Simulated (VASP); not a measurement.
MnS:

```
CELL_PARAMETERS angstrom
0.00000 2.60450 2.60450
2.60450 0.00000 2.60450
2.60450 2.60450 0.00000
ATOMIC_POSITIONS crystal
Mn 0.00000 0.00000 0.00000
S 0.50000 0.50000 0.50000
```

```yaml
Program: VASP 6.6.1
Task: relaxation of cell and atoms
Functional: PBE
Potentials_or_basis: VASP PAW PBE potentials, release 64 (Mn_sv, S)
Cutoff: 680 eV
k_mesh: 9 × 9 × 9
Occupations: fermi-dirac, width 0.05 eV
Spin: collinear spin, ferromagnetic start
Starting_moments: "[4.0, 0.0] μB"
Hubbard_terms: Mn d U = 4.5 eV
```

At the start: pressure 4.1 GPa; volume 17.67 Å³/atom.

Question: How do energy, volume and symmetry change on relaxing?

Answer: Over 3 steps the energy falls by 10.0 meV/atom and the volume is 18.48 Å³/atom (+4.6 %); space group Fm-3m (No. 225, to 0.1 Å) before and after; moment 5.00 μB per cell.

Step by step:
```csv
step,energy change (eV),largest force (eV/Å),pressure (GPa),volume (Å³)
1,0.0000,0.0000,4.07,35.33
2,-0.0165,0.0000,-1.52,37.68
3,-0.0200,0.0000,0.01,36.96
```

Final structure:
```
CELL_PARAMETERS angstrom
0.00000 2.64395 2.64395
2.64395 0.00000 2.64395
2.64395 2.64395 0.00000
ATOMIC_POSITIONS crystal
Mn 0.00000 0.00000 0.00000
S 0.50000 0.50000 0.50000
```

Caveat: a cell with one magnetic atom can't hold antiferromagnetic order, which such compounds often take.

The PBE+U cell relaxation behind this (2 atoms in its input) took 68 s on one MPI rank of Intel Xeon Platinum 8559C (Emerald Rapids). Launch command: `mpirun -np 1 vasp_std > vasp.out`. The host was shared with other jobs, which can slow a run.
